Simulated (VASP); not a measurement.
# Hf (Im-3m) in VASP: a series of runs, part 2 of 2

VASP 6.6.1. Earlier steps stand in the parts before.

### Step 3. Relaxation of cell and atoms, LDA, target pressure 50 GPa, at which the enthalpy is minimised

This run uses another cell than the first one, of 15.48 Å³/atom.

INCAR reads:

```
SYSTEM = Hf
PREC     = Accurate       ! precision mode
ENCUT    = 500            ! plane-wave cutoff, eV
EDIFF    = 1E-7           ! SCF threshold, eV
ISMEAR   = 0              ! smearing method
SIGMA    = 0.1            ! smearing width, eV
LREAL    = .False.        ! projectors in reciprocal space
LASPH    = .True.         ! aspherical terms in the spheres
NELM     = 120            ! most SCF steps
ALGO     = Normal         ! electronic algorithm
ISIF     = 3              ! what is computed and relaxed
LWAVE    = .False.        ! write WAVECAR
LCHARG   = .False.        ! write CHGCAR
GGA      = CA             ! functional
IBRION   = 2              ! ionic algorithm
NSW      = 70             ! ionic steps
EDIFFG   = -0.004         ! ionic threshold
PSTRESS  = 500.0        
GGA_COMPAT= .False.      
NELMIN   = 4
```

KPOINTS reads:

```
Automatic mesh
0
Gamma
  18 18 18
  0 0 0
```

POSCAR reads:

```
Hf
1.0
   -1.5701392575      1.5701392575      1.5701392575
    1.5701392575     -1.5701392575      1.5701392575
    1.5701392575      1.5701392575     -1.5701392575
Hf
1
Direct
    0.0000000000      0.0000000000      0.0000000000
```

Potentials or basis: VASP PAW LDA potentials, release 64 (Hf_pv).

Launch:

```sh
$ cat potpaw_LDA.64/Hf_pv/POTCAR > POTCAR
$ mpirun -np 1 vasp_std > vasp.out
```

OUTCAR:

```text
SYSTEM = Hf
   PREC = Accurate
   ENCUT = 500
   EDIFF = 1E-7
   ISMEAR = 0
   LREAL = .False.
   LASPH = .True.
   NELM = 120
   ISIF = 3
   GGA = CA
   IBRION = 2
   NSW = 70
   EDIFFG = -0.004
   PSTRESS = 500.0
   NELMIN = 4

 ion  position               nearest neighbor table
   1  0.000  0.000  0.000-

  LATTYP: Found a body centered cubic cell.
 ALAT       =     3.1402785150

  Lattice vectors:

 A1 = (  -1.5701392575,   1.5701392575,   1.5701392575)
 A2 = (   1.5701392575,  -1.5701392575,   1.5701392575)
 A3 = (   1.5701392575,   1.5701392575,  -1.5701392575)

Analysis of symmetry for initial positions (statically):
=====================================================================
 Subroutine PRICEL returns:
 Original cell was already a primitive cell.

 Routine SETGRP: Setting up the symmetry group for a
 body centered cubic supercell.

 Subroutine GETGRP returns: Found 48 space group operations
 (whereof 48 operations were pure point group operations)
 out of a pool of 48 trial point group operations.

The static configuration has the point symmetry O_h .

Analysis of symmetry for dynamics (positions and initial velocities):
=====================================================================
 Subroutine PRICEL returns:
 Original cell was already a primitive cell.

 Routine SETGRP: Setting up the symmetry group for a
 body centered cubic supercell.

 Subroutine GETGRP returns: Found 48 space group operations
 (whereof 48 operations were pure point group operations)
 out of a pool of 48 trial point group operations.

The dynamic configuration has the point symmetry O_h .

 Subroutine INISYM returns: Found 48 space group operations
 (whereof 48 operations are pure point group operations),
 and found     1 'primitive' translations

----------------------------------------------------------------------------------------

[... 124 lines left out ...]
  energy-cutoff  :      500.00
  volume of cell :       15.48
 maximum number of plane-waves:       410
   NGX =  9   NGY =  9   NGZ =  9

--------------------------------------- Ionic step        1  -------------------------------------------

 number of electron      10.0000002 magnetization

 Free energy of the ion-electron system (eV)
  ---------------------------------------------------
  ext. energy  EPLUGINS =         0.00000000
  ---------------------------------------------------
  free energy    TOTEN  =        -9.92921212 eV

  energy without entropy =       -9.92505151  energy(sigma->0) =       -9.92713181

------------------------ aborting loop because EDIFF is reached ----------------------------------------

  FORCE on cell =-STRESS in cart. coord.  units (eV):
  Direction    XX          YY          ZZ          XY          YZ          ZX
  --------------------------------------------------------------------------------------
  -------------------------------------------------------------------------------------
  Total        4.8628646      4.8628646      4.8628646     -0.0000000      0.0000000     -0.0000000
  in kB      503.1856598    503.1856598    503.1856598     -0.0000000      0.0000000     -0.0000000
  external PRESSURE =       3.1856598 kB  Pullay stress =     500.0000000 kB
[... 61 lines left out ...]
--------------------------------------- Ionic step        3  -------------------------------------------

 number of electron      10.0000001 magnetization

 Free energy of the ion-electron system (eV)
  ---------------------------------------------------
  ext. energy  EPLUGINS =         0.00000000
  ---------------------------------------------------
  free energy    TOTEN  =        -9.93492522 eV

  energy without entropy =       -9.93078553  energy(sigma->0) =       -9.93285538

 E-fermi :   7.2953     XC(G=0): -13.2453

 val. band max:        7.2940411844   @ k =   0.2222   0.2222   0.0556
 cond. band min:       7.3126934439   @ k =   0.2222   0.1667  -0.0000
 fundamental gap:      0.0186522595
 Fermi energy:         7.2952730861

 k-point     1 :       0.0000    0.0000    0.0000
  band No.  band energies     occupation
      1     -20.9547      2.00000
      2     -20.9547      2.00000
      3     -20.9547      2.00000
      4      -0.5783      2.00000
      5       8.9040      0.00000
      6       8.9040      0.00000
      7       8.9040      0.00000
      8      12.9030      0.00000
      9      12.9030      0.00000
[... 265 lines left out ...]
 k-point    24 :       0.3889    0.1111    0.0000
  band No.  band energies     occupation
      1     -23.3786      2.00000
      2     -21.8310      2.00000
      3     -21.1091      2.00000
      4       3.1516      2.00000
      5       6.0345      2.00000
      6       9.4965      0.00000
      7      12.7982      0.00000
      8      14.6798      0.00000
      9      18.5421      0.00000

 [... further k-points ...]

------------------------ aborting loop because EDIFF is reached ----------------------------------------

  FORCE on cell =-STRESS in cart. coord.  units (eV):
  Direction    XX          YY          ZZ          XY          YZ          ZX
  --------------------------------------------------------------------------------------
  -------------------------------------------------------------------------------------
  Total        4.8377694      4.8377694      4.8377694      0.0000000      0.0000000     -0.0000000
  in kB      499.9996339    499.9996339    499.9996339      0.0000000      0.0000000     -0.0000000
  external PRESSURE =      -0.0003661 kB  Pullay stress =     500.0000000 kB
[... 20 lines left out ...]
  energy  without entropy=       -9.9307855340  energy(sigma->0) =       -9.93285538

  enthalpy is  TOTEN    =        -5.0971523233 eV   P V=        4.8377728957

 reached required accuracy - stopping structural energy minimisation
```

Run time: 35 s. Hardware: 1 thread of Intel Xeon 8481C, shared host; peak memory 0.15 GiB.

Results:

```
Free energy                                                : -9.9349 eV
Relaxed volume                                             : 15.50 Å³/atom
Relaxed cell                                               : a = 2.721 Å, b = 2.721 Å, c = 2.721 Å, α = 109.47°, β = 109.47°, γ = 109.47°
Space group after relaxing (to 0.1 Å)                      : Im-3m (No. 229)
Energy change on relaxing (the run minimises the enthalpy) : -5.7 meV/atom
Ionic steps                                                : 3
Pressure after relaxing                                    : 50.0 GPa
Band gap on the k mesh                                     : zero (bands 5 and 6 overlap by 2.74 eV)
```

Step by step:
```csv
step,energy change (eV),largest force (eV/Å),pressure (GPa),volume (Å³)
1,0.0000,0.0000,50.32,15.48
2,-0.0214,0.0000,49.11,15.55
3,-0.0057,0.0000,50.00,15.50
```

Final structure:
```
CELL_PARAMETERS angstrom
-1.57076 1.57076 1.57076
1.57076 -1.57076 1.57076
1.57076 1.57076 -1.57076
ATOMIC_POSITIONS crystal
Hf 0.00000 0.00000 0.00000
```

Caveat: the cell is relaxed towards a set pressure, so the run minimises the enthalpy, not the energy; spin-orbit coupling is left out, which moves the levels of the heavy elements.

### Step 4. Relaxation of cell and atoms, LDA, target pressure 75 GPa, at which the enthalpy is minimised

This run uses another cell than the first one, of 15.48 Å³/atom.

INCAR reads:

```
SYSTEM = Hf
ALGO     = Normal         ! electronic algorithm
EDIFF    = 1E-7           ! SCF threshold, eV
EDIFFG   = -0.004         ! ionic threshold
ENCUT    = 500            ! plane-wave cutoff, eV
GGA      = CA             ! functional
GGA_COMPAT= .FALSE.      
IBRION   = 2              ! ionic algorithm
ISIF     = 3              ! what is computed and relaxed
ISMEAR   = 0              ! smearing method
LASPH    = .TRUE.         ! aspherical terms in the spheres
LCHARG   = .FALSE.        ! write CHGCAR
LREAL    = .FALSE.        ! projectors in reciprocal space
LWAVE    = .FALSE.        ! write WAVECAR
NELM     = 120            ! most SCF steps
NELMIN   = 4            
NSW      = 70             ! ionic steps
PREC     = Accurate       ! precision mode
PSTRESS  = 750.0        
SIGMA    = 0.1            ! smearing width, eV
```

KPOINTS reads:

```
k-points
0
G
  18 18 18
  0 0 0
```

POSCAR is that of step 3.

Launch:

```sh
$ cat potpaw_LDA.64/Hf_pv/POTCAR > POTCAR
$ mpirun -np 1 vasp_std > vasp.out
```

It took 55 s on 1 thread of Intel Xeon 8481C, shared host; peak memory 0.15 GiB.

The run converged. Its results:

```yaml
Free_energy: -9.4631 eV
Relaxed_volume: 14.28 Å³/atom
Relaxed_cell: a = 2.647 Å, b = 2.647 Å, c = 2.647 Å, α = 109.47°, β = 109.47°, γ = 109.47°
Space_group_after_relaxing_to_0.1_Å: Im-3m (No. 229)
Energy_change_on_relaxing_the_run_minimises_the_enthalpy: +466.2 meV/atom
Ionic_steps: 5
Pressure_after_relaxing: 75.0 GPa
Band_gap_on_the_k_mesh: zero (bands 5 and 6 overlap by 2.86 eV)
```

Step by step:
```csv
step,energy change (eV),largest force (eV/Å),pressure (GPa),volume (Å³)
1,0.0000,0.0000,50.32,15.48
2,3.5376,0.0000,234.28,10.73
3,0.4116,0.0000,72.11,14.40
4,0.4554,0.0000,74.44,14.30
5,0.4662,0.0000,75.00,14.28
```

Final structure:
```yaml
crystal:
  lattice:
    - [-1.52825, 1.52825, 1.52825]
    - [1.52825, -1.52825, 1.52825]
    - [1.52825, 1.52825, -1.52825]
  atoms:
    - { symbol: Hf, position: [0.00000, 0.00000, 0.00000] }
```

Levels at points of the mesh, in eV from the Fermi level:
```csv
k point,band 3,band 4,band 5,band 6,band 7,band 8
"(0.00, 0.00, 0.00)",-27.93,-7.95,1.60,1.60,1.60,5.91
"(0.50, 0.00, 0.00)",-27.99,-5.10,-1.77,4.36,6.22,7.70
"(0.50, 0.50, 0.50)",-30.06,-5.20,-5.20,10.73,10.73,10.73
```

Caveat: the cell is relaxed towards a set pressure, so the run minimises the enthalpy, not the energy; spin-orbit coupling is left out, which moves the levels of the heavy elements. LDA usually gives volumes a few per cent too small.

### Step 5. Single point, LDA

This run uses another cell than the first one, of 20.41 Å³/atom.

INCAR reads:

```
ALGO = Normal
EDIFF = 1E-6
ENCUT = 500
GGA_COMPAT = False
ISIF = 2
ISMEAR = 0
LASPH = True
LCHARG = False
LREAL = False
LWAVE = False
NBANDS = 11
NELM = 120
PREC = Accurate
SIGMA = 0.1
```

KPOINTS reads:

```
k-points
0
Gamma
  18 18 18
```

POSCAR reads:

```
Hf
1.0
   -1.7216512826      1.7216512826      1.7216512826
    1.7216512826     -1.7216512826      1.7216512826
    1.7216512826      1.7216512826     -1.7216512826
Hf
1
Direct
    0.0000000000      0.0000000000      0.0000000000
```

Launch:

```sh
$ cat potpaw_LDA.64/Hf_pv/POTCAR > POTCAR
$ mpirun -np 1 vasp_std > vasp.out
```

Wall time 26 s (1 thread of Intel Xeon 8481C, shared host); peak memory 0.16 GiB.

The run converged. Its results:

```yaml
Free_energy: -10.5521 eV
Pressure: 0.2 GPa
Band_gap_on_the_k_mesh: zero (bands 5 and 6 overlap by 2.26 eV)
```

Levels at points of the mesh, in eV from the Fermi level:
| k point | band 1 | band 2 | band 3 | band 4 | band 5 | band 6 | band 7 | band 8 | band 9 | band 10 |
| --- | --- | --- | --- | --- | --- | --- | --- | --- | --- | --- |
| (0.00, 0.00, 0.00) | -29.30 | -29.30 | -29.30 | -7.23 | 1.53 | 1.53 | 1.53 | 4.60 | 4.60 | 12.67 |
| (0.50, 0.00, 0.00) | -30.43 | -29.66 | -29.31 | -3.64 | -0.70 | 1.63 | 4.47 | 5.56 | 8.41 | 11.04 |
| (0.50, 0.50, 0.50) | -30.08 | -30.08 | -30.08 | -2.97 | -2.97 | 7.44 | 7.44 | 7.44 | 8.11 | 8.11 |

Caveat: spin-orbit coupling is left out, which moves the levels of the heavy elements.

### Step 6. Summary

| task | cell | k mesh | gap on the mesh (eV) | pressure (GPa) |
| --- | --- | --- | --- | --- |
| single point | a = 3.126 Å, angles 109.5°, 1 atom | 8 × 8 × 8 | none | -12.8 |
| relaxation of cell and atoms | relaxed to 50 GPa from a = 2.720 Å, angles 109.5°, 1 atom | 18 × 18 × 18 | none | 50.0 |
| relaxation of cell and atoms | relaxed to 75 GPa from a = 2.720 Å, angles 109.5°, 1 atom | 18 × 18 × 18 | none | 75.0 |
| single point | a = 2.982 Å, angles 109.5°, 1 atom | 18 × 18 × 18 | none | 0.2 |

Alike in all rows: level LDA; potentials or basis VASP PAW LDA potentials, release 64 (Hf_pv); no spin polarisation; cutoff (eV) 500; smearing gaussian 0.1 eV.

Caveats: spin-orbit coupling is left out, which moves the levels of the heavy elements; the cell is relaxed towards a set pressure, so the run minimises the enthalpy, not the energy (at least some runs); the cell stands under tension (at least some runs).

Absolute energies hang on the potentials; compare differences alone.

The gap in the log of VASP goes by the Fermi energy; the results here count the filled bands.